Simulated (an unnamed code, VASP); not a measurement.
## Ge32H20CO: VASP beside the unnamed code

```
Ge H O C
1.0
     8.00162    8.00162    0.00000
    -8.00162    8.00162    0.00000
     0.00000    0.00000   20.91290
Ge H O C
32 20 1 1
Direct
  0.68993 0.31520 0.34218
  0.81630 0.68721 0.34307
  0.05023 0.95977 0.36543
  0.32196 0.19375 0.34250
  0.96990 0.53366 0.38405
  0.20064 0.80055 0.34701
  0.47085 0.03579 0.38273
  0.53893 0.47136 0.38305
  0.88211 0.38685 0.30396
  0.88302 0.87950 0.30258
  0.13196 0.12162 0.29922
  0.38970 0.38647 0.30443
  0.11376 0.62005 0.30306
  0.38367 0.88686 0.30405
  0.61534 0.12418 0.30276
  0.62577 0.61585 0.30217
  0.00000 0.25107 0.23473
  0.00022 0.74814 0.22956
  0.25452 0.99659 0.22881
  0.49891 0.25005 0.22886
  0.24929 0.50057 0.23537
  0.50145 0.75019 0.23554
  0.74860 0.00190 0.23488
  0.75185 0.49813 0.22857
  0.87500 0.12500 0.16446
  0.87500 0.62500 0.16446
  0.12500 0.87500 0.16446
  0.37500 0.12500 0.16446
  0.12500 0.37500 0.16446
  0.37500 0.62500 0.16446
  0.62500 0.87500 0.16446
  0.62500 0.37500 0.16446
  0.95102 0.04898 0.11954
  0.79898 0.20102 0.11954
  0.95102 0.54898 0.11954
  0.79898 0.70102 0.11954
  0.20102 0.79898 0.11954
  0.04898 0.95102 0.11954
  0.45102 0.04898 0.11954
  0.29898 0.20102 0.11954
  0.20102 0.29898 0.11954
  0.04898 0.45102 0.11954
  0.45102 0.54898 0.11954
  0.29898 0.70102 0.11954
  0.70102 0.79898 0.11954
  0.54898 0.95102 0.11954
  0.70102 0.29898 0.11954
  0.54898 0.45102 0.11954
  0.10893 0.89604 0.43566
  0.34451 0.87721 0.47077
  0.33705 0.71963 0.47740
  0.25487 0.81020 0.53167
  0.18539 0.79765 0.44089
  0.28620 0.80205 0.48214
```

Alike in both runs: task single point; functional PBE; dispersion D3(BJ); k mesh 1 × 1 × 1; occupations gaussian, width 0.03 eV; no spin polarisation.

|  | VASP | unnamed code |
| --- | --- | --- |
| version | VASP 6.6.1 | unnamed code |
| potentials or method | VASP PAW PBE potentials, release 64 (Ge_d, H, O, C) | scalar-relativistic, plane waves, PAW |
| plane-wave cutoff (eV) | 520 | 420 |
| valence electrons in the cell | 478 | 478 |

|  | VASP | unnamed code | unnamed code less VASP |
| --- | --- | --- | --- |
| rms of the force components (eV/Å) | 0.122 | 0.120 | -0.0018 |

Run times:

|  | VASP | unnamed code |
| --- | --- | --- |
| wall time | not given | 2.4 s |
| run on | 1 core | 4 threads |
| processor | virtual AMD Turin | AMD EPYC 7R13 (Zen 3) |
| GPUs | none | 1 NVIDIA H100 GPU |
| launch command | `mpirun -np 1 vasp_gam > vasp.out` | not recorded |

Each run was timed once on a shared host, so it is rough. A time includes anything else that the run computed. The unnamed code was a development build.
